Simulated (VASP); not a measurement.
**CoO: single point with PBEsol+U**

Crystal: CoO.

```
CELL_PARAMETERS angstrom
0.00000 3.01600 0.00000
3.01600 0.00000 0.00000
3.01600 3.01600 -4.21450
ATOMIC_POSITIONS crystal
Co 0.00000 0.00000 0.00000
Co 0.00000 0.00000 0.50000
O 0.50000 0.50000 0.50000
O 0.50000 0.50000 0.00000
```

| Property | Result |
| --- | --- |
| Program | VASP 6.6.1 |
| Task | single point |
| Functional | PBEsol |
| Potentials or basis | VASP PAW PBE potentials, release 64 (Co, O) |
| Cutoff | 600 eV |
| k mesh | 8 × 8 × 8 |
| Occupations | gaussian, width 0.05 eV |
| Spin | collinear spin, antiferromagnetic start |
| Starting moments | [2.91, -2.91, -0.06, 0.06] μB |
| Hubbard terms | Co d U = 7.0 eV |
| Dipole correction | no |
| Further INCAR settings | ALGO = Normal; EDIFF = 1e-06; NBANDS = 27 |

```yaml
Pressure: -4.3 GPa
Band_gap_on_the_k_mesh: 2.02 eV
Net_moment: 0.00 μB per cell
Site_moments: Co +2.86, -2.86; O -0.07, +0.07 μB
Valence_electrons_inside_the_program's_atomic_spheres: Co 7.87; O 5.00
```

Stress tensor (GPa, compression positive):
```
-8.91  0.00  0.00
 0.00 -8.91  0.00
 0.00  0.00  4.93
```

Levels at points of the mesh, in eV from the valence-band top:
Spin up:
| k point | band 12 | band 13 | band 14 | band 15 | band 16 | band 17 | band 18 | band 19 |
| --- | --- | --- | --- | --- | --- | --- | --- | --- |
| (0.00, 0.00, 0.00) | -2.81 | -1.68 | -1.68 | -1.55 | 2.02 | 2.20 | 3.02 | 4.57 |
| (0.50, 0.00, 0.00) | -2.46 | -2.06 | -0.31 | 0.00 | 3.90 | 4.99 | 5.88 | 6.16 |
| (0.50, 0.50, 0.00) | -2.97 | -2.97 | -2.88 | -2.81 | 3.54 | 4.25 | 4.76 | 6.68 |
| (0.00, 0.00, 0.50) | -1.81 | -1.81 | -1.51 | -1.51 | 2.02 | 3.02 | 4.19 | 5.76 |
| (0.50, 0.00, 0.50) | -2.89 | -2.14 | -1.40 | -0.66 | 3.88 | 4.72 | 4.99 | 7.54 |
| (0.50, 0.50, 0.50) | -3.11 | -2.22 | -2.22 | -1.91 | 3.56 | 4.25 | 5.40 | 8.94 |
Spin down:
```csv
k point,band 12,band 13,band 14,band 15,band 16,band 17,band 18,band 19
"(0.00, 0.00, 0.00)",-2.81,-1.68,-1.68,-1.55,2.02,2.20,3.02,4.57
"(0.50, 0.00, 0.00)",-2.46,-2.06,-0.31,0.00,3.90,4.99,5.88,6.16
"(0.50, 0.50, 0.00)",-2.97,-2.97,-2.88,-2.81,3.54,4.25,4.76,6.68
"(0.00, 0.00, 0.50)",-1.81,-1.81,-1.51,-1.51,2.02,3.02,4.19,5.76
"(0.50, 0.00, 0.50)",-2.89,-2.14,-1.40,-0.66,3.88,4.72,4.99,7.54
"(0.50, 0.50, 0.50)",-3.11,-2.22,-2.22,-1.91,3.56,4.25,5.40,8.94
```

Eigenvalues of the final occupation matrices:
| site | spin | trace | eigenvalues |
| --- | --- | --- | --- |
| site 1 d | 1 | 5.01 | 0.98 0.98 0.98 1.03 1.03 |
| site 1 d | 2 | 2.18 | 0.03 0.09 0.11 0.98 0.98 |
| site 2 d | 1 | 2.18 | 0.03 0.09 0.11 0.98 0.98 |
| site 2 d | 2 | 5.01 | 0.98 0.98 0.98 1.03 1.03 |

It took 3.8 min on 1 thread of Oxide Virtual Turin-like Processor, with other jobs on the host, peak memory 0.25 GiB.

Caveat: the stress differs along the axes, from -9 to 5 GPa; the PAW data sets were made with another functional, which shifts forces and pressure a little. A k mesh can miss the band edges.
